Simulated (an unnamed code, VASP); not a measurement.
# Mg5Te2 in VASP and in the unnamed code

The input INCAR:

```
SYSTEM = Mg5Te2
ALGO     = Fast           ! electronic algorithm
EDIFF    = 1E-6           ! SCF threshold, eV
EDIFFG   = -0.01          ! ionic threshold
ENCUT    = 600            ! plane-wave cutoff, eV
GGA      = PE             ! functional
IBRION   = 2              ! ionic algorithm
ISIF     = 3              ! what is computed and relaxed
ISMEAR   = 0              ! smearing method
LASPH    = .TRUE.         ! aspherical terms in the spheres
LCHARG   = .FALSE.        ! write CHGCAR
LREAL    = .FALSE.        ! projectors in reciprocal space
LWAVE    = .FALSE.        ! write WAVECAR
NELM     = 60             ! most SCF steps
NSW      = 100            ! ionic steps
PREC     = Accurate       ! precision mode
SIGMA    = 0.1            ! smearing width, eV
```

File KPOINTS:

```
k-points
0
G
  6 6 6
  0 0 0
```

The input POSCAR:

```
Mg5Te2
1.0
    3.1209994533      1.8019098745      5.3527849234
   -3.1209994533      1.8019098745      5.3527849234
    0.0000000000     -3.6038197490      5.3527849234
Mg Te
5 2
Direct
    0.1767385258      0.1767385258      0.1767385258
    0.8232614742      0.8232614742      0.8232614742
    0.5000000000      0.5000000000      0.0000000000
    0.0000000000      0.5000000000      0.5000000000
    0.5000000000      0.0000000000      0.5000000000
    0.0000000000      0.0000000000      0.0000000000
    0.5000000000      0.5000000000      0.5000000000
```

Input for the unnamed code:

```yaml
crystal:
  lattice:
    - [3.1209994533, 1.8019098745, 5.3527849234]
    - [-3.1209994533, 1.8019098745, 5.3527849234]
    - [0.0, -3.603819749, 5.3527849234]
  atoms:
    - { symbol: Mg, position: [0.1767385258, 0.1767385258, 0.1767385258] }
    - { symbol: Mg, position: [0.8232614742, 0.8232614742, 0.8232614742] }
    - { symbol: Mg, position: [0.5, 0.5, 0.0] }
    - { symbol: Mg, position: [0.0, 0.5, 0.5] }
    - { symbol: Mg, position: [0.5, 0.0, 0.5] }
    - { symbol: Te, position: [0.0, 0.0, 0.0] }
    - { symbol: Te, position: [0.5, 0.5, 0.5] }
basis:
  ecutwfc: 420
kpoints:
  mp_grid: { grid: [6, 6, 6] }
hamiltonian:
  xc: pbe
scf:
  occupations: { method: gaussian, width: 0.1 }
output:
  forces: true
  stress: true
  eigenvalues: true
relax:
  adjacent_minimum: "off"
  f_tol: 0.01
  max_steps: 80
  cell: { stress_tol: 0.05 }
```

Alike in both runs: task relaxation of cell and atoms; functional PBE; k mesh 6 × 6 × 6; occupations gaussian, width 0.1 eV; no spin polarisation.

|  | VASP | unnamed code |
| --- | --- | --- |
| version | VASP 6.6.1 | unnamed code |
| potentials or method | VASP PAW PBE potentials, release 64 (Mg, Te) | scalar-relativistic, plane waves, PAW |
| plane-wave cutoff (eV) | 600 | 420 |
| valence electrons in the cell | 22 | 82 |

|  | VASP | unnamed code | unnamed code less VASP |
| --- | --- | --- | --- |
| gap on the k mesh at the Fermi level, each at its own relaxed structure (eV) | none | none | - |
| relaxed volume (Å³/atom) | 25.65 | 25.69 | +0.043 |
| relaxed length of the cell vector where the two differ most in proportion (Å) | 6.485 | 6.488 | +0.0028 |

A gap of «none» marks a metal or a gap that the smearing closes. VASP's potentials hold 22 valence electrons a cell and the unnamed code's 82, so a difference there can come from the potentials and not from the codes.

Spin-orbit coupling is off throughout.

Time and hardware:

- unnamed code: 75 s of wall time on 1 thread of an Intel Xeon at 2.7 GHz, started by `dft run input.yaml --threads 1 --pin off --max-ram 2560MiB --backend cpu --events-out ev --progress --plain --runs-dir out`.

Each time is that of a single run on a shared host, so it is rough. The unnamed code's time covers its whole relaxation, of 5 steps. The unnamed code was a development build. These times show the scale of the cost.
